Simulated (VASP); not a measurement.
## HfC: single point with PBEsol

Crystal: HfC.

```
CELL_PARAMETERS angstrom
0.02356 2.46124 2.41033
2.42990 0.02949 2.40440
2.46471 2.49012 -0.00532
ATOMIC_POSITIONS crystal
C 0.87080 0.95303 0.03404
Hf 0.56997 0.40286 0.48521
```

```
Program                 : VASP 6.6.1
Task                    : single point
Functional              : PBEsol
Potentials or basis     : VASP PAW PBE potentials, release 64 (C, Hf_pv)
Cutoff                  : 520 eV
k mesh                  : 6 × 6 × 6, shifted
Occupations             : fermi-dirac, width 0.1 eV
Spin                    : no spin polarisation
Dipole correction       : no
k mesh for the DOS      : 9 × 9 × 9
Occupations for the DOS : tetrahedron
Further INCAR settings  : ALGO = Normal; EDIFF = 1e-06; NBANDS = 14
```

The valence electrons inside the program's atomic spheres are C 2.36; Hf 8.48.

Levels at points of the mesh, in eV from the valence-band top:
```csv
k point,band 3,band 4,band 5,band 6,band 7,band 8,band 9,band 10,band 11,band 12
"(0.00, 0.00, 0.00)",-29.59,-11.13,-1.12,-0.85,-0.70,1.93,2.53,4.56,5.64,6.20
```

Wall time 2 min on 1 thread of Intel(R) Xeon(R) Platinum 8259CL CPU @ 2.50GHz (Skylake/Cascade Lake) (shared host), peak memory 0.27 GiB.

Caveat: spin-orbit coupling is left out, which moves the levels of the heavy elements.
